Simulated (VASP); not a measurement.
Input of a VASP 6.6.1 run:

INCAR

```
SYSTEM = Al16SiH4
ALGO = Normal ; EDIFF = 1E-6
ENCUT = 400 ; GGA = PE
GGA_COMPAT = .FALSE. ; ISIF = 2
ISMEAR = 0 ; IVDW = 12
LASPH = .TRUE. ; LCHARG = .FALSE.
LREAL = .FALSE. ; LWAVE = .FALSE.
NBANDS = 44 ; NELM = 120
NELMDL = -8 ; PREC = Accurate
SIGMA = 0.1
```

Contents of KPOINTS:

```
k-points
0
G
  3 3 1
  0 0 0
```

File POSCAR:

```
Al16SiH4
1.0
    5.7275650000      0.0000000000      0.0000000000
    2.8637820000      4.9602170000      0.0000000000
    0.0000000000      0.0000000000     20.0148060000
Al Si H
16 1 4
Direct
    0.0000000000      0.0000000000      0.0499630124
    0.4999999127      0.0000000000      0.0499630124
    0.0000000504      0.4999998992      0.0499630124
    0.5000001377      0.4999998992      0.0499630124
    0.1660924319      0.1671624447      0.1671913283
    0.6658228098      0.1673299777      0.1672190078
    0.1659075094      0.6670996450      0.1672318982
    0.6661286455      0.6671750450      0.1671492094
   -0.1680165696      0.3342303371      0.2859055441
    0.3318603436      0.3341156244      0.2857872817
   -0.1679846985      0.8339102906      0.2860392451
    0.3319833935      0.8342302363      0.2859782903
   -0.0020244661      0.0009767718      0.4031507975
    0.4978973661      0.0013487313      0.4031213693
   -0.0015952194      0.5008222423      0.4032556199
    0.4977763078      0.5008603454      0.4028129975
    0.6369971306      0.6501401048      0.5836978885
    0.4339162764      0.9294147817      0.5625122222
    0.5607568727      0.4555554727      0.5556897229
    0.9084388409      0.5822710982      0.5578290891
    0.6448996410      0.6326065977      0.6582911670
```

Potentials or basis: VASP PAW PBE potentials, release 64 (Al, Si, H).

Command:

```bash
$ cat potpaw_PBE.64/Al/POTCAR potpaw_PBE.64/Si/POTCAR potpaw_PBE.64/H/POTCAR > POTCAR
$ mpirun -np 1 vasp_std > vasp.out
```

**Question.** Predict the band gap on the k mesh.

**Answer.** Zero (bands 28 and 29 overlap by 0.49 eV).

**Question.** Estimate the dispersion energy per atom.

**Answer.** -0.206 eV.

**Question.** Estimate the largest force.

**Answer.** 0.013 eV/Å.

Forces on the atoms (eV/Å):
```
Al  -0.001  0.002  0.012
Al  -0.001  0.001  0.004
Al  -0.002  0.002  0.001
Al  -0.001  0.001 -0.002
Al   0.000 -0.001 -0.001
Al   0.000 -0.001 -0.001
Al   0.000  0.000 -0.001
Al  -0.001  0.000 -0.001
Al   0.000 -0.001  0.002
Al   0.000 -0.001  0.001
Al   0.000  0.000  0.001
Al   0.000  0.000  0.001
Al   0.000 -0.001 -0.003
Al   0.000 -0.001 -0.003
Al   0.000 -0.001 -0.006
Al   0.000 -0.001 -0.005
Si   0.001  0.000 -0.006
H    0.005 -0.003  0.000
H    0.003  0.004  0.002
H   -0.001 -0.003  0.007
H   -0.001  0.002 -0.004
```

Caveat: the k points lie up to 0.42 Å⁻¹ apart; there is no dipole correction, which matters where the two faces differ.

The PBE+D3(BJ) single point behind this (21 atoms in its input) needed 3.2 min of wall time on one MPI rank of Intel Xeon 8481C. The host was shared with other jobs.
